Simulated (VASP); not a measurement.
A run of VASP 6.6.1 is set up as follows.

INCAR

```
SYSTEM = InAs
ALGO = Normal
DIPOL = 0.5 0.5 0.382
EDIFF = 1E-6
ENCUT = 400
GGA = PE
GGA_COMPAT = .False.
IDIPOL = 3
ISIF = 2
ISMEAR = 0
IVDW = 12
LASPH = .True.
LCHARG = .True.
LDIPOL = .True.
LELF = .True.
LREAL = .False.
LVACPOTAV = .True.
LVHAR = .True.
LWAVE = .False.
NBANDS = 26
NELM = 120
NELMDL = -8
PREC = Accurate
SIGMA = 0.05
```

Contents of KPOINTS:

```
k-points
0
Gamma
  6 6 1
  0 0 0
```

Contents of POSCAR:

```
InAs
1.0
    4.3353547912      0.0000000000      0.0000000000
   -2.1676773956      3.7545273836      0.0000000000
    0.0000000000      0.0000000000     18.8390652132
In As
2 2
Direct
    0.3333333333      0.6666666667      0.2744049425
    0.8888888889      0.7777777778      0.5249233495
    0.6666666667      0.3333333333      0.2388653550
    0.5555555556      1.1111111111      0.4893837620
```

Potentials or basis: VASP PAW PBE potentials, release 64 (In_d, As).

Launch:

```sh
$ cat potpaw_PBE.64/In_d/POTCAR potpaw_PBE.64/As/POTCAR > POTCAR
$ mpirun -np 1 vasp_std > vasp.out
```

Q: Estimate the band gap on the k mesh.

A: 0.12 eV.

Q: Predict the largest force.

A: 0.128 eV/Å.

Q: What does it give for the dispersion energy per atom?

A: -0.175 eV.

Forces on the atoms (eV/Å):
```
In   0.000  0.007  0.127
In   0.000  0.012 -0.004
As   0.000  0.022 -0.009
As   0.000 -0.041 -0.115
```

Caveat: the cell differs from its parent crystal (layers slid over each other); semilocal functionals underestimate gaps, and a narrow one can read as zero; spin-orbit coupling is left out, which moves the levels of the heavy elements.

Time and hardware: the PBE+D3(BJ) single point behind this (4 atoms in its input) took 2.5 min (wall time) on one MPI rank of Intel Xeon 8481C. The host was shared with other jobs, which can slow a run.
